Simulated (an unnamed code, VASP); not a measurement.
**Two plane-wave programs on GaN**

The input INCAR:

```
SYSTEM = GaN
ALGO = Normal
EDIFF = 1E-7
ENCUT = 520
ISIF = 2
ISMEAR = 0
LASPH = .True.
LCHARG = .False.
LREAL = .False.
LWAVE = .False.
NBANDS = 46
NELM = 60
PREC = Accurate
SIGMA = 0.05
```

KPOINTS

```
k-points
0
Gamma
  10 10 3
  0 0 0
```

POSCAR

```
GaN
1.0
   -3.1799996605      0.0000000000      0.0000000000
   -1.5899998302     -2.7539604900      0.0000000000
   -3.9748405756     -2.2948752764     10.3320000000
Ga N
4 4
Direct
   -0.4218447917     -0.4218447917      0.9062500000
   -0.0051947917     -0.0051947917      0.4062500000
    0.5364635417      0.5364635417      0.1562500000
    0.1198135417      0.1198135417      0.6562500000
    0.2552114583      0.2552114583      0.0937500000
   -0.1614385417     -0.1614385417      0.5937500000
    0.3802197917      0.3802197917      0.3437500000
   -0.0364302083     -0.0364302083      0.8437500000
```

Input for the unnamed code:

```yaml
crystal:
  lattice:
    - [-3.1799996605, 0.0, 0.0]
    - [-1.5899998302, -2.75396049, 0.0]
    - [-3.9748405756, -2.2948752764, 10.332]
  atoms:
    - { symbol: Ga, position: [-0.4218447917, -0.4218447917, 0.90625] }
    - { symbol: Ga, position: [-0.0051947917, -0.0051947917, 0.40625] }
    - { symbol: Ga, position: [0.5364635417, 0.5364635417, 0.15625] }
    - { symbol: Ga, position: [0.1198135417, 0.1198135417, 0.65625] }
    - { symbol: "N", position: [0.2552114583, 0.2552114583, 0.09375] }
    - { symbol: "N", position: [-0.1614385417, -0.1614385417, 0.59375] }
    - { symbol: "N", position: [0.3802197917, 0.3802197917, 0.34375] }
    - { symbol: "N", position: [-0.0364302083, -0.0364302083, 0.84375] }
basis:
  ecutwfc: 420
kpoints:
  mp_grid: { grid: [10, 10, 3] }
hamiltonian:
  xc: lda
scf:
  occupations: { method: gaussian, width: 0.05 }
output:
  forces: true
  stress: true
  eigenvalues: true
  write_density: true
  write_potential: true
  elf: true
  volumetric_format: npy
```

Alike in both runs: task single point; functional LDA; k mesh 10 × 10 × 3; occupations gaussian, width 0.05 eV; no spin polarisation.

```csv
,VASP,unnamed code
version,VASP 6.6.1,unnamed code
potentials or method,"VASP PAW LDA potentials, release 64 (Ga_d, N), cutoff 520 eV","scalar-relativistic, plane waves, PAW"
valence electrons in the cell,72,72
```

The unnamed code gave:

```
gap on the k mesh at the Fermi level (eV)                     : 1.58
least direct gap on the mesh (eV)                             : 1.58
pressure (GPa)                                                : -5.6
traceless stress, the component that is largest in VASP (GPa) : -4.69
rms of the force components (eV/Å)                            : 0.365
```

Task: What did VASP give for the same quantities?

Result: gap on the k mesh at the Fermi level (eV): 1.60; least direct gap on the mesh (eV): 1.60; pressure (GPa): -4.6; traceless stress, the component that is largest in VASP (GPa): -4.67; rms of the force components (eV/Å): 0.365.

LDA's correlation is that of Perdew and Zunger in VASP and of Perdew and Wang (1992) in the unnamed code. Atom by atom the forces differ by 0.008 eV/Å (rms over components).

Run times:

- unnamed code: 23 s of wall time on 2 threads of an Arm Neoverse V1, started by `dft run input.yaml --threads 2 --pin off --max-ram 5120MiB --backend cpu --events-out ev --progress --plain --runs-dir out`.

Each run was timed once on a shared host, so it is rough. A time includes anything else that the run computed. The unnamed code was a development build.
